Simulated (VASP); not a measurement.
# As in VASP: single point with PBE+D3(BJ)

Aim: the single point of As with PBE+D3(BJ).

All numbers are computed with VASP 6.6.1; they aren't measurements. Logs are shortened: lines on timing, memory, paths and dates and some standing lists are left out, and cuts for length are marked.

**1. The cell of the first run**

The cell holds a sheet with vacuum, 4 atoms: a = 3.759 Å, b = 3.759 Å, c = 20.000 Å, α = 90.00°, β = 90.00°, γ = 120.00°.

**2. Single point, PBE+D3(BJ)**

File INCAR:

```
SYSTEM = As
  PREC = Accurate
  ENCUT = 400
  EDIFF = 1E-6
  ISMEAR = 0
  SIGMA = 0.1
  LREAL = .FALSE.
  LASPH = .TRUE.
  NELM = 120
  ALGO = Normal
  ISIF = 2
  LWAVE = .FALSE.
  LCHARG = .TRUE.
  LDIPOL = .TRUE.
  IDIPOL = 3
  DIPOL = 0.5 0.5 0.500
  GGA = PE
  IVDW = 12
  LELF = .TRUE.
  LVHAR = .TRUE.
  LVACPOTAV = .TRUE.
  NBANDS = 18
  GGA_COMPAT = .FALSE.
  NELMDL = -8
```

File KPOINTS:

```
Automatic mesh
0
G
  6 6 1
  0 0 0
```

File POSCAR:

```
As
1.0
    3.7594990000      0.0000000000      0.0000000000
   -1.8797490000      3.2558220000      0.0000000000
    0.0000000000      0.0000000000     20.0000000000
As
4
Direct
    0.6666666700      0.3333333300      0.4190000000
    0.3333333300      0.6666666700      0.3553428600
    0.3333333300      0.6666666700      0.5810000000
    0.6666666700      0.3333333300      0.6446571400
```

Potentials or basis: VASP PAW PBE potentials, release 64 (As).

The run is started by

```bash
> cat potpaw_PBE.64/As/POTCAR > POTCAR
> mpirun -np 1 vasp_std > vasp.out
```

OUTCAR:

```text
SYSTEM = As
   PREC = Accurate
   ENCUT = 400
   EDIFF = 1E-6
   ISMEAR = 0
   LREAL = .FALSE.
   LASPH = .TRUE.
   NELM = 120
   ISIF = 2
   GGA = PE
   IVDW = 12
   NELMDL = -8
 IVDW          = 12

 ion  position               nearest neighbor table
   1  0.667  0.333  0.419-   2 2.52   2 2.52   2 2.52
   2  0.333  0.667  0.355-   1 2.52   1 2.52   1 2.52
   3  0.333  0.667  0.581-   4 2.52   4 2.52   4 2.52
   4  0.667  0.333  0.645-   3 2.52   3 2.52   3 2.52

  LATTYP: Found a hexagonal cell.
 ALAT       =     3.7594990000
 C/A-ratio  =     5.3198577789

  Lattice vectors:

 A1 = (   3.7594990000,   0.0000000000,   0.0000000000)
 A2 = (  -1.8797490000,   3.2558220000,   0.0000000000)
 A3 = (   0.0000000000,   0.0000000000,  20.0000000000)

Analysis of symmetry for initial positions (statically):
=====================================================================
 Subroutine PRICEL returns:
 Original cell was already a primitive cell.

 Routine SETGRP: Setting up the symmetry group for a
 hexagonal supercell.

 Subroutine GETGRP returns: Found 12 space group operations
 (whereof 12 operations were pure point group operations)
 out of a pool of 24 trial point group operations.

The static configuration has the point symmetry D_3d.

Analysis of symmetry for dynamics (positions and initial velocities):
=====================================================================
 Subroutine PRICEL returns:
 Original cell was already a primitive cell.

 Routine SETGRP: Setting up the symmetry group for a
 hexagonal supercell.

 Subroutine GETGRP returns: Found 12 space group operations
 (whereof 12 operations were pure point group operations)
 out of a pool of 24 trial point group operations.

The dynamic configuration has the point symmetry D_3d.

 Subroutine INISYM returns: Found 12 space group operations
 (whereof 12 operations are pure point group operations),
 and found     1 'primitive' translations

----------------------------------------------------------------------------------------

                                     Primitive cell

  volume of cell :     244.8052

  direct lattice vectors                    reciprocal lattice vectors
     3.759499000  0.000000000  0.000000000     0.265992889  0.153571008  0.000000000
    -1.879749000  3.255822000  0.000000000     0.000000000  0.307142098  0.000000000
     0.000000000  0.000000000 20.000000000     0.000000000  0.000000000  0.050000000

  length of vectors
     3.759499000  3.759499062 20.000000000     0.307142103  0.307142098  0.050000000

  position of ions in fractional coordinates (direct lattice)
     0.666666670  0.333333330  0.419000000
     0.333333330  0.666666670  0.355342860
     0.333333330  0.666666670  0.581000000
     0.666666670  0.333333330  0.644657140

  ion indices of the primitive-cell ions
   primitive index   ion index
                 1           1
                 2           2
                 3           3
                 4           4

----------------------------------------------------------------------------------------

 KPOINTS: Automatic mesh

Automatic generation of k-mesh.
 Grid dimensions read from file:
 generate k-points for:    6    6    1

 Generating k-lattice:

  Cartesian coordinates                     Fractional coordinates (reciprocal lattice)
     0.044332148  0.025595168  0.000000000     0.166666667  0.000000000  0.000000000
     0.000000000  0.051190350  0.000000000     0.000000000  0.166666667  0.000000000
     0.000000000  0.000000000  0.050000000     0.000000000  0.000000000  1.000000000

  Length of vectors
     0.051190351  0.051190350  0.050000000

  Shift w.r.t. Gamma in fractional coordinates (k-lattice)
     0.000000000  0.000000000  0.000000000

 Subroutine IBZKPT returns following result:
 ===========================================

 Found      7 irreducible k-points:

 Following reciprocal coordinates:
            Coordinates               Weight
  0.000000  0.000000  0.000000      1.000000
  0.166667 -0.000000  0.000000      6.000000
  0.333333  0.000000  0.000000      6.000000
  0.500000 -0.000000  0.000000      3.000000
  0.166667  0.166667  0.000000      6.000000
  0.333333  0.166667  0.000000     12.000000
  0.333333  0.333333  0.000000      2.000000
   k-points           NKPTS =      7   k-points in BZ     NKDIM =      7   number of bands    NBANDS=     18
   number of dos      NEDOS =    301   number of ions     NIONS =      4
   total plane-waves  NPLWV = 109760
   dimension x,y,z NGX =    28 NGY =   28 NGZ =  140
   dimension x,y,z NGXF=    56 NGYF=   56 NGZF=  280
   ions per type =               4
   NGX,Y,Z   is equivalent  to a cutoff of  12.38, 12.38, 11.64 a.u.
   NGXF,Y,Z  is equivalent  to a cutoff of  24.76, 24.76, 23.27 a.u.
 SYSTEM =  As
   PREC   = accura    normal or accurate (medium, high low for compatibility)
   ISTART =      0    job   : 0-new  1-cont  2-samecut
   ICHARG =      2    charge: 1-file 2-atom 10-const
   ISPIN  =      1    spin polarized calculation?
   LNONCOLLINEAR =      F non collinear calculations
   LSORBIT =      F    spin-orbit coupling
   LASPH  =      T    aspherical Exc in radial PAW
   ENCUT  =  400.0 eV  29.40 Ry    5.42 a.u.   6.13  6.13 32.61*2*pi/ulx,y,z
   NELM   =    120;   NELMIN=  2; NELMDL= -8     # of ELM steps
   EDIFF  = 0.1E-05   stopping-criterion for ELM
   LREAL  =      F    real-space projection
   EDIFFG = 0.1E-04   stopping-criterion for IOM
   NSW    =      0    number of steps for IOM
   IBRION =     -1    ionic relax: 0-MD 1-quasi-New 2-CG
   NFREE  =      0    steps in history (QN), initial steepest desc. (CG)
   ISIF   =      2    stress and relaxation
   ISYM   =      2    0-nonsym 1-usesym 2-fastsym
   POTIM  = 0.5000    time-step for ionic-motion
   TEBEG  =    0.0;   TEEND  =   0.0 temperature during run
   PSTRESS=    0.0 pullay stress
   NELECT =      20.0000    total number of electrons
   NUPDOWN=      -1.0000    fix difference up-down
   EMIN   =  10.00;   EMAX   =-10.00  energy-range for DOS
   EFERMI =   0.00;   METHOD = LEGACY
   ISMEAR =     0;   SIGMA  =   0.10  broadening in eV -4-tet -1-fermi 0-gaus
   EFERMI_NEDOS =   21; number of points for ismear=-14 and -15
   IALGO  =     38    algorithm
   IMIX   =      4    mixing-type and parameters
     AMIX     =   0.40;   BMIX     =  1.00
     AMIX_MAG =   1.60;   BMIX_MAG =  1.00
  volume/ion in A,a.u.               =      61.20       413.01
  Fermi-wavevector in a.u.,A,eV,Ry     =   0.710359  1.342384  6.865637  0.504610
  Thomas-Fermi vector in A             =   1.797185
   LORBIT       =      0    0 simple, 1 ext, 2 COOP (PROOUT), +10 PAW based schemes
   GGA     = PE    functional components
   LHFCALC =     F    Hartree Fock is set to
   AEXX    =    0.0000 exact exchange contribution
   IVDW    =    12    specifies the selected vdW correction
   LEPSILON=     F    determine dielectric tensor
   LRPA    =     F    only Hartree local field effects (RPA)
 non-spin polarized calculation
 Gauss-broadening in eV      SIGMA  =   0.10
  energy-cutoff  :      400.00
  volume of cell :      244.81
 maximum number of plane-waves:      4494
 NGX is ok and might be reduce to    28

 dipolmoment           0.000000      0.000000      0.000000 electrons x Angstroem

 number of electron      20.0000000 magnetization

 dipolmoment           0.000000      0.000000     -0.000000 electrons x Angstroem

 Free energy of the ion-electron system (eV)
  ---------------------------------------------------
  ext. energy  EPLUGINS =         0.00000000
  ---------------------------------------------------
  free energy    TOTEN  =       -18.44933213 eV

  energy without entropy =      -18.44744064  energy(sigma->0) =      -18.44838638

 E-fermi :  -1.2231     XC(G=0):  -4.4407

 val. band max:       -1.3691323439   @ k =   0.1667  -0.0000   0.0000
 cond. band min:      -1.1390277809   @ k =   0.0000   0.0000   0.0000
 fundamental gap:      0.2301045630
 Fermi energy:        -1.2231463179

 k-point     1 :       0.0000    0.0000    0.0000
  band No.  band energies     occupation
      1     -15.2768      2.00000
      2     -15.1664      2.00000
      3      -9.0677      2.00000
      4      -8.4582      2.00000
      5      -2.6992      2.00000
      6      -2.6992      2.00000
[... 10 lines left out ...]
     17       3.0560      0.00000
     18       3.2665      0.00000

 k-point     2 :       0.1667   -0.0000    0.0000
  band No.  band energies     occupation
      1     -14.9483      2.00000
      2     -14.8393      2.00000
      3      -9.1562      2.00000
      4      -8.7282      2.00000
      5      -4.6649      2.00000
      6      -4.3513      2.00000
[... 10 lines left out ...]
     17       3.4332      0.00000
     18       3.6232      0.00000

 k-point     3 :       0.3333    0.0000    0.0000
  band No.  band energies     occupation
      1     -14.0215      2.00000
      2     -13.9184      2.00000
      3     -10.0430      2.00000
      4      -9.9896      2.00000
      5      -5.6694      2.00000
      6      -5.0508      2.00000
[... 10 lines left out ...]
     17       4.4116      0.00000
     18       4.5810      0.00000

 k-point     4 :       0.5000   -0.0000    0.0000
  band No.  band energies     occupation
      1     -13.1198      2.00000
      2     -13.0277      2.00000
      3     -11.2025      2.00000
      4     -11.1474      2.00000
      5      -5.4051      2.00000
      6      -4.8266      2.00000
[... 10 lines left out ...]
     17       4.1825      0.00000
     18       5.4829      0.00000

 k-point     5 :       0.1667    0.1667    0.0000
  band No.  band energies     occupation
      1     -14.3134      2.00000
      2     -14.2080      2.00000
      3      -9.6592      2.00000
      4      -9.5170      2.00000
      5      -5.4164      2.00000
      6      -4.7968      2.00000
[... 10 lines left out ...]
     17       4.0677      0.00000
     18       4.1494      0.00000

 k-point     6 :       0.3333    0.1667    0.0000
  band No.  band energies     occupation
      1     -13.2065      2.00000
      2     -13.1117      2.00000
      3     -10.9619      2.00000
      4     -10.9245      2.00000
      5      -5.6368      2.00000
      6      -5.6170      2.00000
[... 10 lines left out ...]
     17       4.6897      0.00000
     18       5.4201      0.00000

 k-point     7 :       0.3333    0.3333    0.0000
  band No.  band energies     occupation
      1     -12.0858      2.00000
      2     -12.0858      2.00000
      3     -12.0035      2.00000
      4     -12.0035      2.00000
      5      -6.3884      2.00000
      6      -6.2409      2.00000
[... 10 lines left out ...]
     17       5.5830      0.00000
     18       6.1120      0.00000

------------------------ aborting loop because EDIFF is reached ----------------------------------------

 Edisp (eV)   -1.00431

 E8    (eV) :    -0.4397

  FORCE on cell =-STRESS in cart. coord.  units (eV):
  Direction    XX          YY          ZZ          XY          YZ          ZX
  --------------------------------------------------------------------------------------
  -------------------------------------------------------------------------------------
  Total      -2.62709    -2.62709     1.56267    -0.00000     0.00000     0.00000
  in kB     -17.19353   -17.19354    10.22723    -0.00000     0.00000     0.00000
  external pressure =       -8.05 kB  Pullay stress =        0.00 kB

 VOLUME and BASIS-vectors are now :
 -----------------------------------------------------------------------------
  energy-cutoff  :      400.00
  volume of cell :      244.81
      direct lattice vectors                 reciprocal lattice vectors
     3.759499000  0.000000000  0.000000000     0.265992889  0.153571008  0.000000000
    -1.879749000  3.255822000  0.000000000     0.000000000  0.307142098  0.000000000
     0.000000000  0.000000000 20.000000000     0.000000000  0.000000000  0.050000000

 POSITION                                       TOTAL-FORCE (eV/Angst)
 -----------------------------------------------------------------------------------
      1.87975      1.08527      8.38000        -0.000000      0.000000      0.932607
      0.00000      2.17055      7.10686         0.000000     -0.000000     -0.796760
      0.00000      2.17055     11.62000         0.000000     -0.000000     -0.932607
      1.87975      1.08527     12.89314        -0.000000      0.000000      0.796760
 -----------------------------------------------------------------------------------
    total drift:                               -0.000000      0.000000     -0.000000

  FREE ENERGIE OF THE ION-ELECTRON SYSTEM (eV)
  ---------------------------------------------------
  free  energy   TOTEN  =       -19.4536450373 eV

  energy  without entropy=      -19.4517535436  energy(sigma->0) =      -19.45269929

 vacuum level on the upper side and lower side of the slab         3.526         3.526
```

It took 56 s on 1 thread of Intel Xeon 8481C, shared host; peak memory 0.29 GiB.

What came out:

```yaml
Free_energy: -19.4536 eV
Largest_force: 0.933 eV/Å
Dispersion_energy_per_atom: -0.251 eV
```

Forces on the atoms (eV/Å):
```
As   0.000  0.000  0.933
As   0.000  0.000 -0.797
As   0.000  0.000 -0.933
As   0.000  0.000  0.797
```
